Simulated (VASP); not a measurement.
# BiP in VASP: further runs

BiP is run at these levels: PBE; tasks: single point.

All numbers are computed with VASP 6.6.1; they aren't measurements. Logs are shortened: lines on timing, memory, paths and dates and some standing lists are left out, and cuts for length are marked.

## Step 1: The cell of the first run

The cell holds a slab with vacuum, 2 atoms: a = 3.880 Å, b = 3.880 Å, c = 17.475 Å, α = 90.00°, β = 90.00°, γ = 120.00°.

## Step 2: Single point, PBE

File INCAR:

```
SYSTEM = BiP
PREC = Accurate
ENCUT = 520
EDIFF = 1E-6
ISMEAR = -1
SIGMA = 0.02
LREAL = .False.
LASPH = .True.
NELM = 100
ALGO = Fast
ISIF = 2
LWAVE = .False.
LCHARG = .False.
LDIPOL = .True.
IDIPOL = 3
DIPOL = 0.5 0.5 0.500
GGA = PE
NBANDS = 17
```

File KPOINTS:

```
Automatic mesh
0
Gamma
  12 12 1
  0 0 0
```

File POSCAR:

```
BiP
1.0
    3.8798743863      0.0000000000      0.0000000000
   -1.9399371932      3.3600697820      0.0000000000
    0.0000000000      0.0000000000     17.4754000000
P Bi
1 1
Direct
    0.3333333333      0.6666666667      0.4577856401
    0.6666666667      0.3333333333      0.5422143599
```

Potentials or basis: VASP PAW PBE potentials, release 64 (P, Bi_d).

Command:

```
$ cat potpaw_PBE.64/P/POTCAR potpaw_PBE.64/Bi_d/POTCAR > POTCAR
$ mpirun -np 1 vasp_std > vasp.out
```

OUTCAR:

```text
SYSTEM = BiP
   PREC = Accurate
   ENCUT = 520
   EDIFF = 1E-6
   ISMEAR = -1
   LREAL = .False.
   LASPH = .True.
   NELM = 100
   ISIF = 2
   GGA = PE

 ion  position               nearest neighbor table
   1  0.333  0.667  0.458-   2 2.68   2 2.68   2 2.68
   2  0.667  0.333  0.542-   1 2.68   1 2.68   1 2.68

  LATTYP: Found a hexagonal cell.
 ALAT       =     3.8798743863
 C/A-ratio  =     4.5041148914

  Lattice vectors:

 A1 = (   3.8798743863,   0.0000000000,   0.0000000000)
 A2 = (  -1.9399371932,   3.3600697820,   0.0000000000)
 A3 = (   0.0000000000,   0.0000000000,  17.4754000000)

Analysis of symmetry for initial positions (statically):
=====================================================================
 Subroutine PRICEL returns:
 Original cell was already a primitive cell.

 Routine SETGRP: Setting up the symmetry group for a
 hexagonal supercell.

 Subroutine GETGRP returns: Found  6 space group operations
 (whereof  6 operations were pure point group operations)
 out of a pool of 24 trial point group operations.

The static configuration has the point symmetry C_3v.

Analysis of symmetry for dynamics (positions and initial velocities):
=====================================================================
 Subroutine PRICEL returns:
 Original cell was already a primitive cell.

 Routine SETGRP: Setting up the symmetry group for a
 hexagonal supercell.

 Subroutine GETGRP returns: Found  6 space group operations
 (whereof  6 operations were pure point group operations)
 out of a pool of 24 trial point group operations.

The dynamic configuration has the point symmetry C_3v.

 Subroutine INISYM returns: Found  6 space group operations
 (whereof  6 operations are pure point group operations),
 and found     1 'primitive' translations

----------------------------------------------------------------------------------------

                                     Primitive cell

  volume of cell :     227.8207

  direct lattice vectors                    reciprocal lattice vectors
     3.879874386  0.000000000  0.000000000     0.257740303  0.148806433  0.000000000
    -1.939937193  3.360069782  0.000000000     0.000000000  0.297612867  0.000000000
     0.000000000  0.000000000 17.475400000     0.000000000  0.000000000  0.057223297

  length of vectors
     3.879874386  3.879874386 17.475400000     0.297612867  0.297612867  0.057223297

  position of ions in fractional coordinates (direct lattice)
     0.333333333  0.666666667  0.457785640
     0.666666667  0.333333333  0.542214360

  ion indices of the primitive-cell ions
   primitive index   ion index
                 1           1
                 2           2

----------------------------------------------------------------------------------------

 KPOINTS: Automatic mesh

Automatic generation of k-mesh.
 Grid dimensions read from file:
 generate k-points for:   12   12    1

 Generating k-lattice:

  Cartesian coordinates                     Fractional coordinates (reciprocal lattice)
     0.021478359  0.012400536  0.000000000     0.083333333 -0.000000000  0.000000000
     0.000000000  0.024801072  0.000000000     0.000000000  0.083333333  0.000000000
     0.000000000  0.000000000  0.057223297     0.000000000  0.000000000  1.000000000

  Length of vectors
     0.024801072  0.024801072  0.057223297

  Shift w.r.t. Gamma in fractional coordinates (k-lattice)
     0.000000000  0.000000000  0.000000000

 Subroutine IBZKPT returns following result:
 ===========================================

 Found     19 irreducible k-points:

 Following reciprocal coordinates:
            Coordinates               Weight
  0.000000  0.000000  0.000000      1.000000
  0.083333  0.000000  0.000000      6.000000
  0.166667  0.000000  0.000000      6.000000
  0.250000  0.000000  0.000000      6.000000
  0.333333 -0.000000  0.000000      6.000000
  0.416667  0.000000  0.000000      6.000000
[... 11 lines left out ...]
  0.333333  0.250000  0.000000     12.000000
  0.333333  0.333333  0.000000      2.000000
   k-points           NKPTS =     19   k-points in BZ     NKDIM =     19   number of bands    NBANDS=     17
   number of dos      NEDOS =    301   number of ions     NIONS =      2
   total plane-waves  NPLWV = 126000
   dimension x,y,z NGX =    30 NGY =   30 NGZ =  140
   dimension x,y,z NGXF=    60 NGYF=   60 NGZF=  280
   ions per type =               1   1
   NGX,Y,Z   is equivalent  to a cutoff of  12.85, 12.85, 13.32 a.u.
   NGXF,Y,Z  is equivalent  to a cutoff of  25.71, 25.71, 26.64 a.u.
 SYSTEM =  BiP
   PREC   = accura    normal or accurate (medium, high low for compatibility)
   ISTART =      0    job   : 0-new  1-cont  2-samecut
   ICHARG =      2    charge: 1-file 2-atom 10-const
   ISPIN  =      1    spin polarized calculation?
   LNONCOLLINEAR =      F non collinear calculations
   LSORBIT =      F    spin-orbit coupling
   LASPH  =      T    aspherical Exc in radial PAW
   ENCUT  =  520.0 eV  38.22 Ry    6.18 a.u.   7.21  7.21 32.49*2*pi/ulx,y,z
   NELM   =    100;   NELMIN=  2; NELMDL= -5     # of ELM steps
   EDIFF  = 0.1E-05   stopping-criterion for ELM
   LREAL  =      F    real-space projection
   EDIFFG = 0.1E-04   stopping-criterion for IOM
   NSW    =      0    number of steps for IOM
   IBRION =     -1    ionic relax: 0-MD 1-quasi-New 2-CG
   NFREE  =      0    steps in history (QN), initial steepest desc. (CG)
   ISIF   =      2    stress and relaxation
   ISYM   =      2    0-nonsym 1-usesym 2-fastsym
   POTIM  = 0.5000    time-step for ionic-motion
   TEBEG  =    0.0;   TEEND  =   0.0 temperature during run
   PSTRESS=    0.0 pullay stress
   NELECT =      20.0000    total number of electrons
   NUPDOWN=      -1.0000    fix difference up-down
   EMIN   =  10.00;   EMAX   =-10.00  energy-range for DOS
   EFERMI =   0.00;   METHOD = LEGACY
   ISMEAR =    -1;   SIGMA  =   0.02  broadening in eV -4-tet -1-fermi 0-gaus
   EFERMI_NEDOS =   21; number of points for ismear=-14 and -15
   IALGO  =     68    algorithm
   IMIX   =      4    mixing-type and parameters
     AMIX     =   0.40;   BMIX     =  1.00
     AMIX_MAG =   1.60;   BMIX_MAG =  1.00
  volume/ion in A,a.u.               =     113.91       768.70
  Fermi-wavevector in a.u.,A,eV,Ry     =   0.727591  1.374947  7.202764  0.529388
  Thomas-Fermi vector in A             =   1.818852
   LORBIT       =      0    0 simple, 1 ext, 2 COOP (PROOUT), +10 PAW based schemes
   GGA     = PE    functional components
   LHFCALC =     F    Hartree Fock is set to
   AEXX    =    0.0000 exact exchange contribution
   IVDW    =     0    specifies the selected vdW correction
   LEPSILON=     F    determine dielectric tensor
   LRPA    =     F    only Hartree local field effects (RPA)
 non-spin polarized calculation
 RMM-DIIS sequential band-by-band and
  energy-cutoff  :      520.00
  volume of cell :      227.82
 maximum number of plane-waves:      6152
 NGX is ok and might be reduce to    30
   NGX = 15   NGY = 15   NGZ = 65

 dipolmoment           0.000000      0.000000      0.000005 electrons x Angstroem

 number of electron      20.0000004 magnetization

 dipolmoment           0.000000      0.000000     -0.104356 electrons x Angstroem

 Free energy of the ion-electron system (eV)
  ---------------------------------------------------
  ext. energy  EPLUGINS =         0.00000000
  ---------------------------------------------------
  free energy    TOTEN  =        -8.79843097 eV

  energy without entropy =       -8.79843097  energy(sigma->0) =       -8.79843097

 E-fermi :  -2.2432     XC(G=0):  -3.0494

 val. band max:       -2.6363306598   @ k =   0.0000   0.0000   0.0000
 cond. band min:      -1.1851359382   @ k =   0.0000   0.0000   0.0000
 fundamental gap:      1.4511947216
 Fermi energy:        -2.2432395015

 k-point     1 :       0.0000    0.0000    0.0000
  band No.  band energies     occupation
      1     -24.8219      2.00000
      2     -24.8219      2.00000
      3     -24.7452      2.00000
      4     -24.7416      2.00000
      5     -24.7416      2.00000
      6     -15.2127      2.00000
[... 9 lines left out ...]
     16       3.2372      0.00000
     17       4.2850      0.00000

 k-point     2 :       0.0833    0.0000    0.0000
  band No.  band energies     occupation
      1     -24.8228      2.00000
      2     -24.8183      2.00000
      3     -24.7445      2.00000
      4     -24.7420      2.00000
      5     -24.7419      2.00000
      6     -15.1310      2.00000
[... 9 lines left out ...]
     16       3.3346      0.00000
     17       4.3739      0.00000

 k-point     3 :       0.1667    0.0000    0.0000
  band No.  band energies     occupation
      1     -24.8257      2.00000
      2     -24.8085      2.00000
      3     -24.7493      2.00000
      4     -24.7427      2.00000
      5     -24.7361      2.00000
      6     -14.8889      2.00000
[... 9 lines left out ...]
     16       3.5590      0.00000
     17       4.5925      0.00000

 k-point     4 :       0.2500    0.0000    0.0000
  band No.  band energies     occupation
      1     -24.8301      2.00000
      2     -24.7953      2.00000
      3     -24.7563      2.00000
      4     -24.7436      2.00000
      5     -24.7270      2.00000
      6     -14.4977      2.00000
[... 9 lines left out ...]
     16       3.8835      0.00000
     17       4.7690      0.00000
[... 243 lines left out ...]
      1     -24.8231      2.00000
      2     -24.7866      2.00000
      3     -24.7625      2.00000
      4     -24.7498      2.00000
      5     -24.7106      2.00000
      6     -13.2568      2.00000
[... 9 lines left out ...]
     16       4.8473      0.00000
     17       5.1943      0.00000

 k-point    18 :       0.3333    0.2500    0.0000
  band No.  band energies     occupation
      1     -24.8200      2.00000
      2     -24.7865      2.00000
      3     -24.7619      2.00000
      4     -24.7516      2.00000
      5     -24.7090      2.00000
      6     -12.7937      2.00000
[... 9 lines left out ...]
     16       5.1244      0.00000
     17       5.7287      0.00000

 k-point    19 :       0.3333    0.3333    0.0000
  band No.  band energies     occupation
      1     -24.8152      2.00000
      2     -24.7896      2.00000
      3     -24.7582      2.00000
      4     -24.7557      2.00000
      5     -24.7090      2.00000
      6     -12.5515      2.00000
[... 9 lines left out ...]
     16       5.4093      0.00000
     17       5.5610      0.00000

------------------------ aborting loop because EDIFF is reached ----------------------------------------

 vacuum level on the upper side and lower side of the slab       (xc-potential included)        -0.712         0.685

  FORCE on cell =-STRESS in cart. coord.  units (eV):
  Direction    XX          YY          ZZ          XY          YZ          ZX
  --------------------------------------------------------------------------------------
  -------------------------------------------------------------------------------------
  Total       -0.0429732     -0.0429732     -0.0201424      0.0000000      0.0000000      0.0000000
  in kB       -0.3022142     -0.3022142     -0.1416541      0.0000000      0.0000000      0.0000000
  external PRESSURE =      -0.2486942 kB  Pullay stress =       0.0000000 kB

 VOLUME and BASIS-vectors are now :
 -----------------------------------------------------------------------------
  energy-cutoff  :      520.00
  volume of cell :      227.82
      direct lattice vectors                 reciprocal lattice vectors
     3.879874386  0.000000000  0.000000000     0.257740303  0.148806433  0.000000000
    -1.939937193  3.360069782  0.000000000     0.000000000  0.297612867  0.000000000
     0.000000000  0.000000000 17.475400000     0.000000000  0.000000000  0.057223297

 POSITION                                       TOTAL-FORCE (eV/Angst)
 -----------------------------------------------------------------------------------
     -0.00000      2.24005      7.99999        -0.000000      0.000000      0.003057
      1.93994      1.12002      9.47541         0.000000     -0.000000     -0.003057
 -----------------------------------------------------------------------------------
    total drift:                                0.000000      0.000000      0.000399

  FREE ENERGIE OF THE ION-ELECTRON SYSTEM (eV)
  ---------------------------------------------------
  free  energy   TOTEN  =        -8.7984309734 eV

  energy  without entropy=       -8.7984309734  energy(sigma->0) =       -8.79843097

 vacuum level on the upper side and lower side of the slab         1.835         3.284
```

It took 62 s on 1 thread of Intel Xeon 6975P-C (Granite Rapids), shared host; peak memory 0.37 GiB.

Results:

```yaml
Free_energy: -8.7984 eV
Largest_force: 0.003 eV/Å
Band_gap_on_the_k_mesh: 1.45 eV
```

Forces on the atoms (eV/Å):
```
P    0.000  0.000  0.003
Bi   0.000  0.000 -0.003
```

Levels at points of the mesh, in eV from the valence-band top:
| k point | band 6 | band 7 | band 8 | band 9 | band 10 | band 11 | band 12 | band 13 | band 14 | band 15 |
| --- | --- | --- | --- | --- | --- | --- | --- | --- | --- | --- |
| (0.00, 0.00, 0.00) | -12.58 | -6.93 | -0.34 | 0.00 | 0.00 | 1.45 | 3.59 | 3.59 | 4.17 | 5.34 |
| (0.50, 0.00, 0.00) | -10.52 | -8.53 | -2.99 | -1.53 | -1.30 | 1.86 | 3.09 | 4.28 | 5.84 | 7.16 |

Caveat: spin-orbit coupling is left out, which moves the levels of the heavy elements.

## Step 3: Single point, PBE, non-collinear spin, zero start, spin-orbit coupling

File INCAR:

```
ALGO = Fast
DIPOL = 0.5 0.5 0.500
EDIFF = 1E-6
ENCUT = 520
GGA = PE
GGA_COMPAT = F
IDIPOL = 3
ISIF = 2
ISMEAR = -1
LASPH = T
LCHARG = F
LDIPOL = T
LORBIT = 11
LORBMOM = T
LREAL = F
LSORBIT = T
LWAVE = F
MAGMOM = 0 0 0 0 0 0
NBANDS = 32
NELM = 150
PREC = Accurate
SIGMA = 0.02
```

File KPOINTS:

```
k-points
0
Gamma
  12 12 1
```

POSCAR is that of step 2.

Potentials or basis: VASP PAW PBE potentials, release 64 (P, Bi_d).

Command:

```
$ cat potpaw_PBE.64/P/POTCAR potpaw_PBE.64/Bi_d/POTCAR > POTCAR
$ mpirun -np 1 vasp_ncl > vasp.out
```

Wall time 9.9 min (1 thread of Intel Xeon 6975P-C (Granite Rapids), shared host); peak memory 1.1 GiB.

It converged, with:

| Quantity | Value |
| --- | --- |
| Free energy | -9.5054 eV |
| Largest force | 0.047 eV/Å |
| Net moment | 0.00 μB per cell |
| Valence electrons inside the program's atomic spheres | P 2.42; Bi 12.83 |

Forces in eV/Å, atoms in the order of the input:
```
P    0.000  0.000 -0.047
Bi   0.000  0.000  0.047
```

Moments on the atoms (μB; x, y, z):
```
P   0.00 0.00 0.00
Bi  0.00 0.00 0.00
```
